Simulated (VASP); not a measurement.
Here is a VASP 6.6.1 calculation.

The input POSCAR:

```
InSb
1.0
    0.0000000000      6.0844212426      6.0844212426
    6.0844212426      0.0000000000      6.0844212426
    6.0844212426      6.0844212426      0.0000000000
In Sb
8 8
Direct
    0.0060930199     -0.0175365077      0.0232612921
    0.0179996578      0.0079881879      0.4795035359
   -0.0250659009      0.5108772677      0.0196274214
   -0.0177108875      0.4758509289      0.5314775837
    0.5261932684     -0.0199832482     -0.0135893780
    0.5084596179     -0.0059681108      0.4948540510
    0.4813959920      0.5323530161     -0.0396677006
    0.5180313582      0.5053621170      0.4842654515
    0.2446953359      0.2110065114      0.3251881192
    0.2370098063      0.2964085536      0.7627893131
    0.2727009577      0.6953293224      0.2606337459
    0.2237054184      0.7160567663      0.7404257234
    0.7812626395      0.2690449814      0.2522759255
    0.7145936033      0.2700499250      0.7474862963
    0.7456779074      0.7571330643      0.2479656552
    0.7658361107      0.7953968516      0.6823473153
```

Contents of INCAR.step1:

```
SYSTEM = InSb
PREC = Accurate
ENCUT = 520
ISMEAR = -1
SIGMA = 0.069
LREAL = Auto
LASPH = .TRUE.
NELM = 100
NBANDS = 86
GGA = PE
ALGO = Normal
EDIFF = 1E-4
LWAVE = .TRUE.
LCHARG = .FALSE.
```

File INCAR.step2:

```
SYSTEM = InSb
PREC = Accurate
ENCUT = 520
EDIFF = 1E-6
ISMEAR = -1
SIGMA = 0.069
LREAL = Auto
LASPH = .TRUE.
NELM = 100
ALGO = Normal
ISIF = 2
LWAVE = .FALSE.
LCHARG = .FALSE.
METAGGA = R2SCAN
LMIXTAU = .TRUE.
NBANDS = 86
ISTART = 1
```

KPOINTS

```
regular mesh
0
G
  2 2 2
  0 0 0
```

Potentials or basis: VASP PAW PBE potentials, release 64 (In_d, Sb).

The run is started by

```sh
$ cat potpaw_PBE.64/In_d/POTCAR potpaw_PBE.64/Sb/POTCAR > POTCAR
$ cp INCAR.step1 INCAR
$ mpirun -np 1 vasp_std > vasp.out
$ cp INCAR.step2 INCAR
$ mpirun -np 1 vasp_std > vasp.out
```

**Question.** What does it give for the pressure?

**Answer.** 4.6 GPa.

**Question.** Estimate the band gap on the k mesh.

**Answer.** Zero (band 72 reaches 7.19 eV, above the bottom of band 73 at 6.71 eV).

**Question.** Predict the largest force.

**Answer.** 1.443 eV/Å.

Forces in eV/Å, atoms in the order of the input:
```
In   0.195 -0.154  0.352
In  -0.242 -0.155 -0.810
In   0.106 -0.103  0.721
In   0.076  0.040  0.391
In   0.134 -0.310 -0.414
In   0.173  0.402  0.215
In   0.075  0.351 -0.036
In   0.010 -0.231 -0.199
Sb  -0.055 -0.768  1.220
Sb  -0.364  0.228 -0.315
Sb  -0.161 -0.351  0.208
Sb   0.409  0.075  0.090
Sb  -0.872 -0.289 -1.078
Sb   0.367  0.631  0.002
Sb  -0.031  0.151  0.196
Sb   0.179  0.483 -0.542
```

Caveat: the k points lie up to 0.45 Å⁻¹ apart; the PAW data sets were made with another functional, which shifts forces and pressure a little; spin-orbit coupling is left out, which moves the levels of the heavy elements.

The r2SCAN single point behind this (16 atoms in its input) needed 18 min (wall time) on one MPI rank of AMD EPYC 9R45 (Zen 5). The host was shared with other jobs, which can slow a run.
